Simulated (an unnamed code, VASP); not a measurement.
# One calculation of Si4O7, two programs

INCAR

```
PREC = Accurate ; ENCUT = 520
EDIFF = 1E-7 ; ISMEAR = 0
SIGMA = 0.05 ; LREAL = F
LASPH = T ; NELM = 100
ALGO = Normal ; ISIF = 2
LWAVE = F ; LCHARG = T
GGA = CA ; LELF = T
LVHAR = T ; NBANDS = 40
```

The input KPOINTS:

```
Automatic mesh
0
Gamma
  6 6 6
```

File POSCAR:

```
Si4O7
1.0
    0.0000000000      4.1548619959     -2.6614337333
    0.0000000000     -4.1548619959     -2.6614337333
   -4.1548619959      0.0000000000      2.6614337333
Si O
4 7
Direct
    0.2500000000      0.7500000000      0.5000000000
    0.7500000000      0.2500000000      0.5000000000
    0.0000000000      0.0000000000      1.0000000000
    0.5000000000      0.5000000000      1.0000000000
    1.0000000000      0.3055647994      0.3055647994
    0.5555647994      0.7500000000      0.8055647994
    0.0555647994      0.2500000000      0.8055647994
    0.0000000000      0.6944352006      0.6944352006
    0.4787265262      0.0972176003      0.5759441265
    0.9444352006      0.7500000000      0.1944352006
    0.4444352006      0.2500000000      0.1944352006
```

Input for the unnamed code:

```yaml
crystal:
  lattice:
    - [0.0, 4.1548619959, -2.6614337333]
    - [0.0, -4.1548619959, -2.6614337333]
    - [-4.1548619959, 0.0, 2.6614337333]
  atoms:
    - { symbol: Si, position: [0.25, 0.75, 0.5] }
    - { symbol: Si, position: [0.75, 0.25, 0.5] }
    - { symbol: Si, position: [0.0, 0.0, 1.0] }
    - { symbol: Si, position: [0.5, 0.5, 1.0] }
    - { symbol: O, position: [1.0, 0.3055647994, 0.3055647994] }
    - { symbol: O, position: [0.5555647994, 0.75, 0.8055647994] }
    - { symbol: O, position: [0.0555647994, 0.25, 0.8055647994] }
    - { symbol: O, position: [0.0, 0.6944352006, 0.6944352006] }
    - { symbol: O, position: [0.4787265262, 0.0972176003, 0.5759441265] }
    - { symbol: O, position: [0.9444352006, 0.75, 0.1944352006] }
    - { symbol: O, position: [0.4444352006, 0.25, 0.1944352006] }
basis:
  ecutwfc: 420
kpoints:
  mp_grid: { grid: [6, 6, 6] }
hamiltonian:
  xc: lda
  pseudopotentials: { kind: paw, paw: { folder: soft_1 } }
scf:
  occupations: { method: gaussian, width: 0.05 }
output:
  forces: true
  stress: true
  eigenvalues: true
  write_density: true
  write_potential: true
  elf: true
  volumetric_format: npy
```

Change from the starting cell: O vacancy; atom 9 moved 0.250 of the way to it and -0.125 Å across, host rigid.

Alike in both runs: task single point; functional LDA; k mesh 6 × 6 × 6; occupations gaussian, width 0.05 eV; no spin polarisation.

|  | VASP | unnamed code |
| --- | --- | --- |
| version | VASP 6.6.1 | unnamed code |
| potentials or method | VASP PAW LDA potentials, release 64 (Si, O) | scalar-relativistic, plane waves, PAW |
| plane-wave cutoff (eV) | 520 | 420 |
| valence electrons in the cell | 58 | 58 |

|  | VASP | unnamed code | unnamed code less VASP |
| --- | --- | --- | --- |
| gap on the k mesh at the Fermi level (eV) | 1.18 | 1.17 | -0.008 |
| least direct gap on the mesh (eV) | 1.69 | 1.69 | -0.008 |
| pressure (GPa) | 19.7 | 18.9 | -0.82 |
| traceless stress, the component that is largest in VASP (GPa) | 23.61 | 22.97 | -0.642 |
| rms of the force components (eV/Å) | 3.308 | 3.321 | +0.0128 |

The unnamed code warns that its potentials were made for another functional, while VASP's fit it. LDA's correlation is that of Perdew and Zunger in VASP and of Perdew and Wang (1992) in the unnamed code. Atom by atom the forces differ by 0.024 eV/Å (rms over components).

Run times:

- unnamed code: 11 s of wall time on 4 threads of an Arm Neoverse V1, started by `dft run input.yaml --threads 4 --pin off --max-ram 8192MiB --backend cpu --events-out ev --progress --plain --runs-dir out`.

Each time is that of a single run on a shared host, so it is rough. A run may also have computed things that aren't shown. The unnamed code was a development build. These times show the scale of the cost.
